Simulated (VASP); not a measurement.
Fe: single point with RPBE

The system is Fe.

```
CELL_PARAMETERS angstrom
2.37549 0.00000 0.00000
-1.18775 2.05724 0.00000
0.00000 0.00000 3.75694
ATOMIC_POSITIONS crystal
Fe 0.33333 0.66667 0.25000
Fe 0.66667 0.33333 0.75000
```

This cell differs from its parent crystal: volume scaled by 0.88.

```
Program                : VASP 6.6.1
Task                   : single point
Functional             : RPBE
Potentials or basis    : VASP PAW PBE potentials, release 64 (Fe_sv)
Cutoff                 : 600 eV
k mesh                 : 16 × 16 × 9
Occupations            : fermi-dirac, width 0.1 eV
Spin                   : no spin polarisation
Dipole correction      : no
Second run             : valence_matched
Further INCAR settings : ALGO = Normal; EDIFF = 1e-06; NBANDS = 23
```

The pressure is 41.2 GPa and the band gap on the k mesh is zero (band 16 reaches 17.10 eV, above the bottom of band 17 at 14.92 eV).

Stress tensor (GPa, compression positive):
```
40.58  0.00  0.00
 0.00 40.58  0.00
 0.00  0.00 42.34
```

Levels at points of the mesh, in eV from the Fermi level:
```
           k point  band 12  band 13  band 14  band 15  band 16  band 17  band 18  band 19  band 20  band 21
(0.00, 0.00, 0.00)    -1.93    -1.77    -1.38    -1.38    -0.98    -0.98     0.47     0.84     0.84     9.88
(0.50, 0.00, 0.00)    -2.34    -2.28    -1.77    -1.23     0.97     1.24     1.28     3.05     5.45    12.22
```

Run time: 38 s on 1 thread of Intel(R) Xeon(R) Platinum 8375C CPU @ 2.90GHz (Ice Lake), on a shared host, peak memory 0.18 GiB.

Caveat: the PAW data sets were made with another functional, which shifts forces and pressure a little; the run has no spin polarisation. Spin polarisation is off, so any magnetic state and its effect on volume and gap are missing.
